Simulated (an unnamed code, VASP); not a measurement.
**Li4F: VASP beside the unnamed code**

```
Li F
1.0
     2.43820    1.40770    3.29551
    -2.43820    1.40770    3.29551
     0.00000   -2.81539    3.29551
Li F
4 1
Direct
  0.50000 0.50000 0.00000
  0.00000 0.50000 0.50000
  0.50000 0.00000 0.50000
  0.50000 0.50000 0.50000
  0.00000 0.00000 0.00000
```

Alike in both runs: task relaxation of cell and atoms; functional PBE; k mesh 6 × 6 × 6; occupations gaussian, width 0.1 eV; no spin polarisation.

```csv
,VASP,unnamed code
version,VASP 6.6.1,unnamed code
potentials or method,"VASP PAW PBE potentials, release 64 (Li_sv, F_h), cutoff 910 eV","scalar-relativistic, plane waves, PAW"
valence electrons in the cell,19,19
```

VASP gave:

- gap on the k mesh at the Fermi level, each at its own relaxed structure (eV): none
- relaxed volume (Å³/atom): 18.77
- relaxed length of the cell vector where the two differ most in proportion (Å): 5.069

Q: What did the unnamed code give for the same quantities?

A: gap on the k mesh at the Fermi level, each at its own relaxed structure (eV): none; relaxed volume (Å³/atom): 24.38; relaxed length of the cell vector where the two differ most in proportion (Å): 6.075.

A gap of «none» marks a metal or a gap that the smearing closes. One of these differences is far larger than is usual between the two programs; its cause wasn't traced.

Noted on VASP's run: the cutoff is under 1.25 times that of the potentials, so the pressure is a little rough; the volume moved by over 15 %.

Cost of the runs:

|  | VASP | unnamed code |
| --- | --- | --- |
| wall time | not given | 54 s |
| run on | 1 core | 1 thread |
| processor | AMD EPYC 9R45 (Zen 5) | Arm Neoverse V1 |
| launch command | `mpirun -np 1 vasp_std > vasp.out` | `dft run input.yaml --threads 1 --pin off --max-ram 2560MiB --backend cpu --events-out ev --progress --plain --runs-dir out` |

Each run was timed once on a shared host, so it is rough. The unnamed code's time covers its whole relaxation, of 18 steps. The unnamed code was a development build.
